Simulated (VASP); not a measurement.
# NbIn7As8 (F-43m) in VASP: single point with PBEsol+U

Aim: the single point of NbIn7As8 with PBEsol+U.

Everything below comes from runs of VASP 6.6.1. Logs are shortened: lines on timing, memory, paths and dates and some standing lists are left out, and cuts for length are marked.

### Step 1. The cell of the first run

Symmetry: F-43m, No. 216, cubic system. Conventional cell: a = 12.116 Å, b = 12.116 Å, c = 12.116 Å, α = 90.00°, β = 90.00°, γ = 90.00°. Within 3.4 Å of Nb (site symmetry -43m) lie 4 As at 2.57 Å. Within 3.5 Å of In (site symmetry 2mm) lie 4 As at 2.62 to 2.64 Å. Within 3.5 Å of In (site symmetry -43m) lie 4 As at 2.62 Å. Within 3.4 Å of As (site symmetry 3m) lie 1 Nb at 2.57 Å and 3 In at 2.64 Å. As (site symmetry 3m) has 4 In at 2.62 Å within 3.5 Å.

### Step 2. Single point, PBEsol+U, collinear spin

INCAR reads:

```
SYSTEM = NbIn7As8
PREC     = Accurate       ! precision mode
ENCUT    = 500            ! plane-wave cutoff, eV
EDIFF    = 1E-6           ! SCF threshold, eV
ISMEAR   = 0              ! smearing method
SIGMA    = 0.05           ! smearing width, eV
LREAL    = .FALSE.        ! projectors in reciprocal space
LASPH    = .TRUE.         ! aspherical terms in the spheres
NELM     = 200            ! most SCF steps
ALGO     = Normal         ! electronic algorithm
ISIF     = 2              ! what is computed and relaxed
LWAVE    = .FALSE.        ! write WAVECAR
LCHARG   = .FALSE.        ! write CHGCAR
ISPIN    = 2              ! spin polarisation
MAGMOM   = 2 0 0 0 0 0 0 0 0 0 0 0 0 0 0 0 ! initial moments
LORBIT   = 11             ! projections on sites
LMAXMIX  = 4              ! l up to which the mixer works
LDAU     = .TRUE.         ! DFT+U
LDAUTYPE = 2            
LDAUL    = 2 -1 -1        ! shell
LDAUU    = 2 0 0          ! U, eV
LDAUJ    = 0 0 0        
LDAUPRINT= 1            
GGA      = PS             ! functional
NBANDS   = 90             ! bands
GGA_COMPAT= .FALSE.
```

KPOINTS reads:

```
regular mesh
0
G
  3 3 3
  0 0 0
```

POSCAR reads:

```
NbIn7As8
1.0
    0.0000000000      6.0580000000      6.0580000000
    6.0580000000      0.0000000000      6.0580000000
    6.0580000000      6.0580000000      0.0000000000
Nb In As
1 7 8
Direct
    1.0000000000      0.0000000000      0.0000000000
    0.9999597978      0.9999597978      0.5000402022
    0.9999597978      0.5000402022      0.9999597978
    0.9999597978      0.5000402022      0.5000402022
    0.5000402022      0.9999597978      0.9999597978
    0.5000402022      0.9999597978      0.5000402022
    0.5000402022      0.5000402022      0.9999597978
    0.5000000000      0.5000000000      0.5000000000
    0.1225682241      0.1225682241      0.1225682241
    0.1225682241      0.1225682241      0.6322953277
    0.1225682241      0.6322953277      0.1225682241
    0.1252568657      0.6249143781      0.6249143781
    0.6322953277      0.1225682241      0.1225682241
    0.6249143781      0.1252568657      0.6249143781
    0.6249143781      0.6249143781      0.1252568657
    0.6249143781      0.6249143781      0.6249143781
```

Potentials or basis: VASP PAW PBE potentials, release 64 (Nb_sv, In_d, As).

Started as:

```bash
$ cat potpaw_PBE.64/Nb_sv/POTCAR potpaw_PBE.64/In_d/POTCAR potpaw_PBE.64/As/POTCAR > POTCAR
$ mpirun -np 1 vasp_std > vasp.out
```

OUTCAR:

```text
SYSTEM = NbIn7As8
   PREC = Accurate
   ENCUT = 500
   EDIFF = 1E-6
   ISMEAR = 0
   LREAL = .FALSE.
   LASPH = .TRUE.
   NELM = 200
   ISIF = 2
   ISPIN = 2
   LORBIT = 11
   GGA = PS

 ion  position               nearest neighbor table
   1  0.000  0.000  0.000-  10 2.57  11 2.57  13 2.57   9 2.57
   2  1.000  1.000  0.500-  12 2.62  14 2.62   9 2.64  10 2.64
   3  1.000  0.500  1.000-  12 2.62  15 2.62   9 2.64  11 2.64
   4  1.000  0.500  0.500-  16 2.62  12 2.62  10 2.64  11 2.64
   5  0.500  1.000  1.000-  14 2.62  15 2.62   9 2.64  13 2.64
   6  0.500  1.000  0.500-  16 2.62  14 2.62  10 2.64  13 2.64
[... 8 lines left out ...]
  15  0.625  0.625  0.125-   8 2.62   5 2.62   3 2.62   7 2.62
  16  0.625  0.625  0.625-   8 2.62   6 2.62   7 2.62   4 2.62

  LATTYP: Found a face centered cubic cell.
 ALAT       =    12.1160000000

  Lattice vectors:

 A1 = (   0.0000000000,   6.0580000000,   6.0580000000)
 A2 = (   6.0580000000,   0.0000000000,   6.0580000000)
 A3 = (   6.0580000000,   6.0580000000,   0.0000000000)

Analysis of symmetry for initial positions (statically):
=====================================================================
 Subroutine PRICEL returns:
 Original cell was already a primitive cell.

 Routine SETGRP: Setting up the symmetry group for a
 face centered cubic supercell.

 Subroutine GETGRP returns: Found 24 space group operations
 (whereof 24 operations were pure point group operations)
 out of a pool of 48 trial point group operations.

The static configuration has the point symmetry T_d .

Analysis of symmetry for dynamics (positions and initial velocities):
=====================================================================
 Subroutine PRICEL returns:
 Original cell was already a primitive cell.

 Routine SETGRP: Setting up the symmetry group for a
 face centered cubic supercell.

 Subroutine GETGRP returns: Found 24 space group operations
 (whereof 24 operations were pure point group operations)
 out of a pool of 48 trial point group operations.

The dynamic configuration has the point symmetry T_d .

Analysis of structural, dynamic, and magnetic symmetry:
=====================================================================
 Subroutine PRICEL returns:
 Original cell was already a primitive cell.

 Routine SETGRP: Setting up the symmetry group for a
 face centered cubic supercell.

 Subroutine GETGRP returns: Found 24 space group operations
 (whereof 24 operations were pure point group operations)
 out of a pool of 48 trial point group operations.

The overall configuration has the point symmetry T_d .

 Subroutine INISYM returns: Found 24 space group operations
 (whereof 24 operations are pure point group operations),
 and found     1 'primitive' translations

----------------------------------------------------------------------------------------

                                     Primitive cell

  volume of cell :     444.6495

  direct lattice vectors                    reciprocal lattice vectors
     0.000000000  6.058000000  6.058000000    -0.082535490  0.082535490  0.082535490
     6.058000000  0.000000000  6.058000000     0.082535490 -0.082535490  0.082535490
     6.058000000  6.058000000  0.000000000     0.082535490  0.082535490 -0.082535490

  length of vectors
     8.567305761  8.567305761  8.567305761     0.142955663  0.142955663  0.142955663

  position of ions in fractional coordinates (direct lattice)
     0.000000000  0.000000000  0.000000000
     0.999959798  0.999959798  0.500040202
     0.999959798  0.500040202  0.999959798
     0.999959798  0.500040202  0.500040202
     0.500040202  0.999959798  0.999959798
     0.500040202  0.999959798  0.500040202
[... 8 lines left out ...]
     0.624914378  0.624914378  0.125256866
     0.624914378  0.624914378  0.624914378

  ion indices of the primitive-cell ions
   primitive index   ion index
                 1           1
                 2           2
[... 98 lines left out ...]
   LEPSILON=     F    determine dielectric tensor
   LRPA    =     F    only Hartree local field effects (RPA)
 spin polarized calculation
 Gauss-broadening in eV      SIGMA  =   0.05
  energy-cutoff  :      500.00
  volume of cell :      444.65
 maximum number of plane-waves:     11286
 NGX is ok and might be reduce to    64

atom =   1  type =  1  l = 2

 onsite density matrix

spin component  1

  0.2213 -0.0000  0.0000 -0.0000  0.0000
 -0.0000  0.2213  0.0000 -0.0000 -0.0000
  0.0000  0.0000  0.6098 -0.0000 -0.0000
 -0.0000 -0.0000 -0.0000  0.2213 -0.0000
  0.0000 -0.0000 -0.0000 -0.0000  0.6098

spin component  2

  0.1605 -0.0000 -0.0000 -0.0000  0.0000
 -0.0000  0.1605 -0.0000 -0.0000  0.0000
 -0.0000 -0.0000  0.0425 -0.0000 -0.0000
 -0.0000 -0.0000 -0.0000  0.1605  0.0000
  0.0000  0.0000 -0.0000  0.0000  0.0425

 occupancies and eigenvectors

  o =  0.0425  v =  0.0000  0.0000  0.0000  0.0000  0.0000  0.0000 -0.0000 -0.0008 -0.0000 -1.0000      0.0000  0.0000  0.0000  0.0000  0.0000  0.0000  0.0000  0.0000  0.0000  0.0000
  o =  0.0425  v =  0.0000  0.0000  0.0000  0.0000  0.0000  0.0000 -0.0000  1.0000 -0.0000 -0.0008      0.0000  0.0000  0.0000  0.0000  0.0000  0.0000  0.0000  0.0000  0.0000  0.0000
  o =  0.1605  v =  0.0000  0.0000  0.0000  0.0000  0.0000  0.0000 -0.3244  0.0000  0.9459 -0.0000      0.0000  0.0000  0.0000  0.0000  0.0000  0.0000  0.0000  0.0000  0.0000  0.0000
  o =  0.1605  v =  0.0000  0.0000  0.0000  0.0000  0.0000  0.0000  0.9459  0.0000  0.3244 -0.0000      0.0000  0.0000  0.0000  0.0000  0.0000  0.0000  0.0000  0.0000  0.0000  0.0000
  o =  0.1605  v =  0.0000  0.0000  0.0000  0.0000  0.0000  1.0000  0.0000  0.0000  0.0000  0.0000      0.0000  0.0000  0.0000  0.0000  0.0000  0.0000  0.0000  0.0000  0.0000  0.0000
  o =  0.2213  v =  1.0000  0.0000  0.0000  0.0000  0.0000  0.0000  0.0000  0.0000  0.0000  0.0000      0.0000  0.0000  0.0000  0.0000  0.0000  0.0000  0.0000  0.0000  0.0000  0.0000
  o =  0.2213  v =  0.0000  0.1867  0.0000 -0.9824  0.0000  0.0000  0.0000  0.0000  0.0000  0.0000      0.0000  0.0000  0.0000  0.0000  0.0000  0.0000  0.0000  0.0000  0.0000  0.0000
  o =  0.2213  v =  0.0000 -0.9824 -0.0000 -0.1867  0.0000  0.0000  0.0000  0.0000  0.0000  0.0000      0.0000  0.0000  0.0000  0.0000  0.0000  0.0000  0.0000  0.0000  0.0000  0.0000
  o =  0.6098  v =  0.0000 -0.0000 -1.0000 -0.0000 -0.0010  0.0000  0.0000  0.0000  0.0000  0.0000      0.0000  0.0000  0.0000  0.0000  0.0000  0.0000  0.0000  0.0000  0.0000  0.0000
  o =  0.6098  v =  0.0000  0.0000 -0.0010  0.0000  1.0000  0.0000  0.0000  0.0000  0.0000  0.0000      0.0000  0.0000  0.0000  0.0000  0.0000  0.0000  0.0000  0.0000  0.0000  0.0000

 number of electron     143.9999930 magnetization       1.9259453

 Free energy of the ion-electron system (eV)
  ---------------------------------------------------
  ext. energy  EPLUGINS =         0.00000000
  ---------------------------------------------------
  free energy    TOTEN  =       -72.46226820 eV

  energy without entropy =      -72.45941149  energy(sigma->0) =      -72.46083985

 E-fermi :   4.7705     XC(G=0):  -9.2809

 val. band max:        4.7553171365   @ k =   0.3333   0.3333   0.0000
 cond. band min:       4.9722339321   @ k =   0.3333   0.0000   0.0000
 fundamental gap:      0.2169167956
 Fermi energy:         4.7705456455

 spin component 1

 k-point     1 :       0.0000    0.0000    0.0000
  band No.  band energies     occupation
      1     -51.0406      1.00000
      2     -27.2075      1.00000
      3     -27.2075      1.00000
      4     -27.2075      1.00000
      5     -10.1605      1.00000
      6     -10.1605      1.00000
[... 337 lines left out ...]
     83       7.7592      0.00000
     84       7.8256      0.00000
 Fermi energy:         4.7705456455

 spin component 2

 k-point     1 :       0.0000    0.0000    0.0000
  band No.  band energies     occupation
      1     -50.1925      1.00000
      2     -26.2421      1.00000
      3     -26.2421      1.00000
      4     -26.2421      1.00000
      5     -10.1550      1.00000
      6     -10.1550      1.00000
[... 337 lines left out ...]
     83       7.9073      0.00000
     84       7.9644      0.00000
 [bands above 84 left out]

------------------------ aborting loop because EDIFF is reached ----------------------------------------

  FORCE on cell =-STRESS in cart. coord.  units (eV):
  Direction    XX          YY          ZZ          XY          YZ          ZX
  --------------------------------------------------------------------------------------
  -------------------------------------------------------------------------------------
  Total        1.4223510      1.4223510      1.4223510      0.0000000     -0.0000000      0.0000000
  in kB        5.1250672      5.1250672      5.1250672      0.0000000     -0.0000000      0.0000000
  external PRESSURE =       5.1250672 kB  Pullay stress =       0.0000000 kB

 VOLUME and BASIS-vectors are now :
 -----------------------------------------------------------------------------
  energy-cutoff  :      500.00
  volume of cell :      444.65
      direct lattice vectors                 reciprocal lattice vectors
     0.000000000  6.058000000  6.058000000    -0.082535490  0.082535490  0.082535490
     6.058000000  0.000000000  6.058000000     0.082535490 -0.082535490  0.082535490
     6.058000000  6.058000000  0.000000000     0.082535490  0.082535490 -0.082535490

 POSITION                                       TOTAL-FORCE (eV/Angst)
 -----------------------------------------------------------------------------------
      0.00000      0.00000      0.00000         0.000000      0.000000      0.000000
      9.08700      9.08700     12.11551         0.000000      0.000000     -0.004011
      9.08700     12.11551      9.08700         0.000000     -0.004011      0.000000
      6.05849      9.08700      9.08700         0.004011      0.000000      0.000000
     12.11551      9.08700      9.08700        -0.004011      0.000000      0.000000
      9.08700      6.05849      9.08700         0.000000      0.004011      0.000000
[... 8 lines left out ...]
      4.54454      4.54454      7.57146        -0.000145     -0.000145      0.000145
      7.57146      7.57146      7.57146         0.000145      0.000145      0.000145
 -----------------------------------------------------------------------------------
    total drift:                                0.000000      0.000000     -0.000000

  FREE ENERGIE OF THE ION-ELECTRON SYSTEM (eV)
  ---------------------------------------------------
  free  energy   TOTEN  =       -72.4622682010 eV

  energy  without entropy=      -72.4594114910  energy(sigma->0) =      -72.46083985

 total charge

# of ion       s       p       d       tot
------------------------------------------
    1        2.183   5.966   2.419  10.568
    2        0.851   0.720   9.887  11.457
    3        0.851   0.720   9.887  11.457
    4        0.851   0.720   9.887  11.457
    5        0.851   0.720   9.887  11.457
    6        0.851   0.720   9.887  11.457
[... 8 lines left out ...]
   15        1.223   1.560   0.022   2.805
   16        1.223   1.560   0.022   2.805
--------------------------------------------------
tot         17.904  23.570  71.820 113.294

 magnetization (x)

# of ion       s       p       d       tot
------------------------------------------
    1        0.015   0.007   1.301   1.323
    2        0.011   0.010  -0.000   0.022
    3        0.011   0.010  -0.000   0.022
    4        0.011   0.010  -0.000   0.022
    5        0.011   0.010  -0.000   0.022
    6        0.011   0.010  -0.000   0.022
[... 8 lines left out ...]
   15        0.001   0.005   0.000   0.006
   16        0.001   0.005   0.000   0.006
--------------------------------------------------
tot          0.072  -0.009   1.332   1.396
```

It took 23 min on 1 thread of Intel Xeon 8259CL, shared host; peak memory 0.86 GiB.

Results:

```yaml
Free_energy: -72.4623 eV
Pressure: 0.5 GPa
Largest_force: 0.090 eV/Å
Net_moment: 1.93 μB per cell
Site_moments: Nb +1.32; In +0.02, -0.00 (each value once); As -0.02, +0.01 (each value once) μB
Valence_electrons_inside_the_program's_atomic_spheres: Nb 10.57; In 11.46, 11.47 (each value once); As 2.82, 2.81 (each value once)
```

Forces in eV/Å, atoms in the order of the input:
```
Nb   0.000  0.000  0.000
In   0.000  0.000 -0.004
In   0.000 -0.004  0.000
In   0.004  0.000  0.000
In  -0.004  0.000  0.000
In   0.000  0.004  0.000
In   0.000  0.000  0.004
In   0.000  0.000  0.000
As  -0.052 -0.052 -0.052
As   0.052  0.052 -0.052
As   0.052 -0.052  0.052
As   0.000  0.000  0.000
As  -0.052  0.052  0.052
As   0.000  0.000  0.000
As   0.000  0.000  0.000
As   0.000  0.000  0.000
```

Eigenvalues of the final occupation matrices:
```tsv
site	spin	trace	eigenvalues
site 1 d	1	1.88	0.22 0.22 0.22 0.61 0.61
site 1 d	2	0.57	0.04 0.04 0.16 0.16 0.16
```

Caveat: the PAW data sets were made with another functional, which shifts forces and pressure a little; spin-orbit coupling is left out, which moves the levels of the heavy elements; the U is typed as a test and isn't derived for this compound.
